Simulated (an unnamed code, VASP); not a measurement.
# AlN: VASP beside the unnamed code

```
Al N
1.0
    -1.63784    2.83682    0.00000
     0.00000    0.00000    4.10063
     4.91352    2.83682    0.00000
Al N
4 4
Direct
  0.43443 0.75000 0.14481
  0.00000 0.75000 0.66667
  0.00000 0.25000 0.33333
  0.50000 0.25000 0.83333
  0.50000 0.25000 0.16667
  0.00000 0.25000 0.66667
  0.00000 0.75000 0.33333
  0.50000 0.75000 0.83333
```

Alike in both runs: task single point; functional LDA; k mesh 8 × 6 × 4; occupations gaussian, width 0.05 eV; no spin polarisation.

```csv
,VASP,unnamed code
version,VASP 6.6.1,unnamed code
potentials or method,"VASP PAW LDA potentials, release 64 (Al, N), cutoff 520 eV","scalar-relativistic, plane waves, PAW"
valence electrons in the cell,32,32
```

VASP gave:

```
gap on the k mesh at the Fermi level (eV)                     : 3.39
least direct gap on the mesh (eV)                             : 3.39
pressure (GPa)                                                : 2.8
traceless stress, the component that is largest in VASP (GPa) : 6.62
rms of the force components (eV/Å)                            : 0.910
```

Task: Estimate the unnamed code's values.

Result: gap on the k mesh at the Fermi level (eV): 3.39; least direct gap on the mesh (eV): 3.39; pressure (GPa): 2.1; traceless stress, the component that is largest in VASP (GPa): 6.33; rms of the force components (eV/Å): 0.894.

LDA's correlation is that of Perdew and Zunger in VASP and of Perdew and Wang (1992) in the unnamed code. Atom by atom the forces differ by 0.018 eV/Å (rms over components).

Time and hardware:

|  | VASP | unnamed code |
| --- | --- | --- |
| wall time | not given | 14 s |
| run on | 1 core | 2 threads |
| processor | AMD EPYC 9R45 (Zen 5) | Arm Neoverse N1 |
| launch command | `mpirun -np 1 vasp_std > vasp.out` | `dft run input.yaml --threads 2 --pin off --max-ram 4096MiB --backend cpu --events-out ev --progress --plain --runs-dir out` |

Each time is that of a single run on a shared host, so it is rough. A run may also have computed things that aren't shown. The unnamed code was a development build.
